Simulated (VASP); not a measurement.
# InGaSe (P4/mmm) in VASP: notebook

Runs on InGaSe. Level: PBE. Tasks: relaxation of cell and atoms, single point.

All numbers are computed with VASP 6.6.1; they aren't measurements. Logs are shortened: lines on timing, memory, paths and dates and some standing lists are left out, and cuts for length are marked.

## (1) The cell of the first run

Symmetry: P4/mmm, No. 123, tetragonal system. The conventional cell has a = 3.850 Å, b = 3.850 Å, c = 5.846 Å, α = 90.00°, β = 90.00°, γ = 90.00°. Within 3.6 Å of In (site symmetry 4/mmm) lie 4 Se at 2.72 Å and 2 Ga at 2.92 Å. Within 4.0 Å of Ga (site symmetry 4/mmm) lie 2 In at 2.92 Å and 4 Ga at 3.85 Å and 8 Se at 3.99 Å. Within 3.6 Å of Se (site symmetry 4/mmm) lie 4 In at 2.72 Å.

The cell was generated, and may not be a known phase.

## (2) Relaxation of cell and atoms, PBE

File INCAR:

```
PREC     = Accurate       # precision mode
ENCUT    = 500            # plane-wave cutoff, eV
EDIFF    = 1E-7           # SCF threshold, eV
ISMEAR   = 0              # smearing method
SIGMA    = 0.15           # smearing width, eV
LREAL    = F              # projectors in reciprocal space
LASPH    = T              # aspherical terms in the spheres
NELM     = 120            # most SCF steps
ALGO     = Normal         # electronic algorithm
ISIF     = 3              # what is computed and relaxed
LWAVE    = F              # write WAVECAR
LCHARG   = F              # write CHGCAR
GGA      = PE             # functional
IBRION   = 2              # ionic algorithm
NSW      = 36             # ionic steps
EDIFFG   = -0.08          # ionic threshold
GGA_COMPAT= F            
NELMIN   = 4
```

File KPOINTS:

```
Automatic mesh
0
Gamma
  4 4 3
```

File POSCAR:

```
InGaSe
1.0
    3.8504038800      0.0000000000      0.0000000000
    0.0000000000      3.8504038800      0.0000000000
    0.0000000000      0.0000000000      5.8457471600
In Ga Se
1 1 1
Direct
    0.5000000000      0.5000000000      0.5000000000
    0.5000000000      0.5000000000      0.0000000000
    0.0000000000      0.0000000000      0.5000000000
```

Potentials or basis: VASP PAW PBE potentials, release 64 (In_d, Ga_d, Se).

Command:

```console
$ cat potpaw_PBE.64/In_d/POTCAR potpaw_PBE.64/Ga_d/POTCAR potpaw_PBE.64/Se/POTCAR > POTCAR
$ mpirun -np 1 vasp_std > vasp.out
```

OUTCAR:

```text
PREC = Accurate
   ENCUT = 500
   EDIFF = 1E-7
   ISMEAR = 0
   LREAL = F
   LASPH = T
   NELM = 120
   ISIF = 3
   GGA = PE
   IBRION = 2
   NSW = 36
   EDIFFG = -0.08
   NELMIN = 4

 ion  position               nearest neighbor table
   1  0.500  0.500  0.500-   3 2.72   3 2.72   3 2.72   3 2.72   2 2.92   2 2.92
   2  0.500  0.500  0.000-   1 2.92   1 2.92
   3  0.000  0.000  0.500-   1 2.72   1 2.72   1 2.72   1 2.72

  LATTYP: Found a simple tetragonal cell.
 ALAT       =     3.8504038800
 C/A-ratio  =     1.5182166189

  Lattice vectors:

 A1 = (   3.8504038800,   0.0000000000,   0.0000000000)
 A2 = (   0.0000000000,   3.8504038800,   0.0000000000)
 A3 = (   0.0000000000,   0.0000000000,   5.8457471600)

Analysis of symmetry for initial positions (statically):
=====================================================================
 Subroutine PRICEL returns:
 Original cell was already a primitive cell.

 Routine SETGRP: Setting up the symmetry group for a
 simple tetragonal supercell.

 Subroutine GETGRP returns: Found 16 space group operations
 (whereof 16 operations were pure point group operations)
 out of a pool of 16 trial point group operations.

The static configuration has the point symmetry D_4h.

Analysis of symmetry for dynamics (positions and initial velocities):
=====================================================================
 Subroutine PRICEL returns:
 Original cell was already a primitive cell.

 Routine SETGRP: Setting up the symmetry group for a
 simple tetragonal supercell.

 Subroutine GETGRP returns: Found 16 space group operations
 (whereof 16 operations were pure point group operations)
 out of a pool of 16 trial point group operations.

The dynamic configuration has the point symmetry D_4h.

 Subroutine INISYM returns: Found 16 space group operations
 (whereof 16 operations are pure point group operations),
 and found     1 'primitive' translations

----------------------------------------------------------------------------------------

                                     Primitive cell

  volume of cell :      86.6668

  direct lattice vectors                    reciprocal lattice vectors
     3.850403880  0.000000000  0.000000000     0.259713015  0.000000000  0.000000000
     0.000000000  3.850403880  0.000000000     0.000000000  0.259713015  0.000000000
     0.000000000  0.000000000  5.845747160     0.000000000  0.000000000  0.171064532

  length of vectors
     3.850403880  3.850403880  5.845747160     0.259713015  0.259713015  0.171064532

  position of ions in fractional coordinates (direct lattice)
     0.500000000  0.500000000  0.500000000
     0.500000000  0.500000000  0.000000000
     0.000000000  0.000000000  0.500000000

  ion indices of the primitive-cell ions
   primitive index   ion index
                 1           1
                 2           2
                 3           3

----------------------------------------------------------------------------------------

 KPOINTS: Automatic mesh

Automatic generation of k-mesh.
 Grid dimensions read from file:
 generate k-points for:    4    4    3

 Generating k-lattice:

  Cartesian coordinates                     Fractional coordinates (reciprocal lattice)
     0.064928254  0.000000000  0.000000000     0.250000000  0.000000000  0.000000000
     0.000000000  0.064928254  0.000000000     0.000000000  0.250000000  0.000000000
     0.000000000  0.000000000  0.057021511     0.000000000  0.000000000  0.333333333

  Length of vectors
     0.064928254  0.064928254  0.057021511

  Shift w.r.t. Gamma in fractional coordinates (k-lattice)
     0.000000000  0.000000000  0.000000000

 Subroutine IBZKPT returns following result:
 ===========================================

 Found     12 irreducible k-points:

 Following reciprocal coordinates:
            Coordinates               Weight
  0.000000  0.000000  0.000000      1.000000
  0.250000  0.000000  0.000000      4.000000
  0.500000  0.000000  0.000000      2.000000
  0.250000  0.250000  0.000000      4.000000
  0.500000  0.250000  0.000000      4.000000
  0.500000  0.500000  0.000000      1.000000
  0.000000  0.000000  0.333333      2.000000
  0.250000  0.000000  0.333333      8.000000
  0.500000  0.000000  0.333333      4.000000
  0.250000  0.250000  0.333333      8.000000
  0.500000  0.250000  0.333333      8.000000
  0.500000  0.500000  0.333333      2.000000
   k-points           NKPTS =     12   k-points in BZ     NKDIM =     12   number of bands    NBANDS=     20
   number of dos      NEDOS =    301   number of ions     NIONS =      3
   total plane-waves  NPLWV =  37632
   dimension x,y,z NGX =    28 NGY =   28 NGZ =   48
   dimension x,y,z NGXF=    56 NGYF=   56 NGZF=   96
   ions per type =               1   1   1
   NGX,Y,Z   is equivalent  to a cutoff of  12.09, 12.09, 13.65 a.u.
   NGXF,Y,Z  is equivalent  to a cutoff of  24.18, 24.18, 27.30 a.u.
 SYSTEM =  unknown system
   PREC   = accura    normal or accurate (medium, high low for compatibility)
   ISTART =      0    job   : 0-new  1-cont  2-samecut
   ICHARG =      2    charge: 1-file 2-atom 10-const
   ISPIN  =      1    spin polarized calculation?
   LNONCOLLINEAR =      F non collinear calculations
   LSORBIT =      F    spin-orbit coupling
   LASPH  =      T    aspherical Exc in radial PAW
   ENCUT  =  500.0 eV  36.75 Ry    6.06 a.u.   7.02  7.02 10.66*2*pi/ulx,y,z
   NELM   =    120;   NELMIN=  4; NELMDL= -5     # of ELM steps
   EDIFF  = 0.1E-06   stopping-criterion for ELM
   LREAL  =      F    real-space projection
   EDIFFG = -.8E-01   stopping-criterion for IOM
   NSW    =     36    number of steps for IOM
   IBRION =      2    ionic relax: 0-MD 1-quasi-New 2-CG
   NFREE  =      1    steps in history (QN), initial steepest desc. (CG)
   ISIF   =      3    stress and relaxation
   ISYM   =      2    0-nonsym 1-usesym 2-fastsym
   POTIM  = 0.5000    time-step for ionic-motion
   TEBEG  =    0.0;   TEEND  =   0.0 temperature during run
   PSTRESS=    0.0 pullay stress
   NELECT =      32.0000    total number of electrons
   NUPDOWN=      -1.0000    fix difference up-down
   EMIN   =  10.00;   EMAX   =-10.00  energy-range for DOS
   EFERMI =   0.00;   METHOD = LEGACY
   ISMEAR =     0;   SIGMA  =   0.15  broadening in eV -4-tet -1-fermi 0-gaus
   EFERMI_NEDOS =   21; number of points for ismear=-14 and -15
   IALGO  =     38    algorithm
   IMIX   =      4    mixing-type and parameters
     AMIX     =   0.40;   BMIX     =  1.00
     AMIX_MAG =   1.60;   BMIX_MAG =  1.00
  volume/ion in A,a.u.               =      28.89       194.95
  Fermi-wavevector in a.u.,A,eV,Ry     =   1.174466  2.219420 18.767489  1.379371
  Thomas-Fermi vector in A             =   2.310863
   LORBIT       =      0    0 simple, 1 ext, 2 COOP (PROOUT), +10 PAW based schemes
   GGA     = PE    functional components
   LHFCALC =     F    Hartree Fock is set to
   AEXX    =    0.0000 exact exchange contribution
   IVDW    =     0    specifies the selected vdW correction
   LEPSILON=     F    determine dielectric tensor
   LRPA    =     F    only Hartree local field effects (RPA)
 conjugate gradient relaxation of ions
 non-spin polarized calculation
 Gauss-broadening in eV      SIGMA  =   0.15
  energy-cutoff  :      500.00
  volume of cell :       86.67
 maximum number of plane-waves:      2216
   NGX = 15   NGY = 15   NGZ = 21

--------------------------------------- Ionic step        1  -------------------------------------------

 number of electron      31.9999990 magnetization

 Free energy of the ion-electron system (eV)
  ---------------------------------------------------
  ext. energy  EPLUGINS =         0.00000000
  ---------------------------------------------------
  free energy    TOTEN  =        -8.57893714 eV

  energy without entropy =       -8.55118064  energy(sigma->0) =       -8.56505889

------------------------ aborting loop because EDIFF is reached ----------------------------------------

  FORCE on cell =-STRESS in cart. coord.  units (eV):
  Direction    XX          YY          ZZ          XY          YZ          ZX
  --------------------------------------------------------------------------------------
  -------------------------------------------------------------------------------------
  Total        2.9706551      2.9706551     -1.2471676      0.0000000      0.0000000      0.0000000
  in kB       54.9174311     54.9174311    -23.0559379      0.0000000      0.0000000      0.0000000
  external PRESSURE =      28.9263081 kB  Pullay stress =       0.0000000 kB

 VOLUME and BASIS-vectors are now :
 -----------------------------------------------------------------------------
  energy-cutoff  :      500.00
  volume of cell :       86.67
      direct lattice vectors                 reciprocal lattice vectors
     3.850403880  0.000000000  0.000000000     0.259713015  0.000000000  0.000000000
     0.000000000  3.850403880  0.000000000     0.000000000  0.259713015  0.000000000
     0.000000000  0.000000000  5.845747160     0.000000000  0.000000000  0.171064532
[... 149 lines left out ...]
 POSITION                                       TOTAL-FORCE (eV/Angst)
 -----------------------------------------------------------------------------------
      2.05747      2.05747      2.77530        -0.000000     -0.000000      0.000000
      2.05747      2.05747      5.55060         0.000000      0.000000      0.000000
     -0.00000     -0.00000      2.77530         0.000000      0.000000      0.000000
 -----------------------------------------------------------------------------------
    total drift:                                0.000000      0.000000      0.000000

  FREE ENERGIE OF THE ION-ELECTRON SYSTEM (eV)
  ---------------------------------------------------
  free  energy   TOTEN  =        -8.8004213492 eV

  energy  without entropy=       -8.7789064466  energy(sigma->0) =       -8.78966390

--------------------------------------- Ionic step        6  -------------------------------------------

 number of electron      31.9999977 magnetization

 Free energy of the ion-electron system (eV)
  ---------------------------------------------------
  ext. energy  EPLUGINS =         0.00000000
  ---------------------------------------------------
  free energy    TOTEN  =        -8.80126586 eV

  energy without entropy =       -8.78037773  energy(sigma->0) =       -8.79082179

 E-fermi :   3.2078     XC(G=0):  -8.6098

 val. band max:        3.0804154970   @ k =   0.2500   0.2500   0.3333
 cond. band min:       3.2925606686   @ k =   0.2500   0.0000   0.0000
 fundamental gap:      0.2121451716
 Fermi energy:         3.2078428240

 k-point     1 :       0.0000    0.0000    0.0000
  band No.  band energies     occupation
      1     -12.3028      2.00000
      2     -12.2866      2.00000
      3     -12.2695      2.00000
      4     -12.1869      2.00000
      5     -12.1869      2.00000
      6     -11.1815      2.00000
[... 12 lines left out ...]
     19       6.2854      0.00000
     20       7.7541      0.00000
[... 273 lines left out ...]
 POSITION                                       TOTAL-FORCE (eV/Angst)
 -----------------------------------------------------------------------------------
      2.05733      2.05733      2.75952        -0.000000     -0.000000      0.000000
      2.05733      2.05733      0.00000         0.000000      0.000000      0.000000
     -0.00000     -0.00000      2.75952         0.000000      0.000000      0.000000
 -----------------------------------------------------------------------------------
    total drift:                                0.000000      0.000000      0.000000

  FREE ENERGIE OF THE ION-ELECTRON SYSTEM (eV)
  ---------------------------------------------------
  free  energy   TOTEN  =        -8.8012658559 eV

  energy  without entropy=       -8.7803777306  energy(sigma->0) =       -8.79082179

 reached required accuracy - stopping structural energy minimisation
```

Run time: 1.9 min. Hardware: 1 thread of Intel Xeon (Emerald Rapids), shared host; peak memory 0.21 GiB.

What came out:

| Quantity | Value |
| --- | --- |
| Free energy | -8.8013 eV |
| Relaxed volume | 31.15 Å³/atom |
| Relaxed cell | a = 4.115 Å, b = 4.115 Å, c = 5.519 Å, α = 90.00°, β = 90.00°, γ = 90.00° |
| Space group after relaxing (to 0.1 Å) | P4/mmm (No. 123) |
| Energy gained by relaxing | 74.1 meV/atom |
| Ionic steps | 6 |
| Pressure after relaxing | -0.3 GPa |
| Band gap on the k mesh | zero (bands 16 and 17 overlap by 1.19 eV) |

The path:
| step | energy change (eV) | largest force (eV/Å) | pressure (GPa) | volume (Å³) |
| --- | --- | --- | --- | --- |
| 1 | 0.0000 | 0.0000 | 2.89 | 86.67 |
| 2 | -0.1846 | 0.0000 | -0.02 | 93.24 |
| 3 | -0.2047 | 0.0000 | -0.85 | 95.92 |
| 4 | -0.2049 | 0.0000 | -0.94 | 96.17 |
| 5 | -0.2215 | 0.0000 | -0.43 | 93.99 |
| 6 | -0.2223 | 0.0000 | -0.28 | 93.44 |

Final structure:
```xyz
3
Lattice="4.1147 0.0000 0.0000 0.0000 4.1147 0.0000 0.0000 0.0000 5.5190" Properties=species:S:1:pos:R:3 pbc="T T T"
In    2.0573    2.0573    2.7595
Ga    2.0573    2.0573    0.0000
Se    0.0000    0.0000    2.7595
```

Levels at points of the mesh, in eV from the Fermi level:
```
           k point  band 13  band 14  band 15  band 16  band 17  band 18  band 19  band 20
(0.00, 0.00, 0.00)    -3.31    -2.32    -2.32    -1.54     0.81     3.08     3.08     4.55
(0.50, 0.00, 0.00)    -3.40    -1.69    -1.32    -1.15    -0.66     2.09     2.34     3.07
(0.50, 0.50, 0.00)    -4.27    -4.27    -1.35    -1.17    -0.67     1.01     1.01     4.58
```

Caveat: the k points lie up to 0.38 Å⁻¹ apart in the final cell, too coarse for converged energies and pressures of a metal; spin-orbit coupling is left out, which moves the levels of the heavy elements.

(Part 1 of 2 ends here.)

The gap in the log of VASP goes by the Fermi energy; the results here count the filled bands.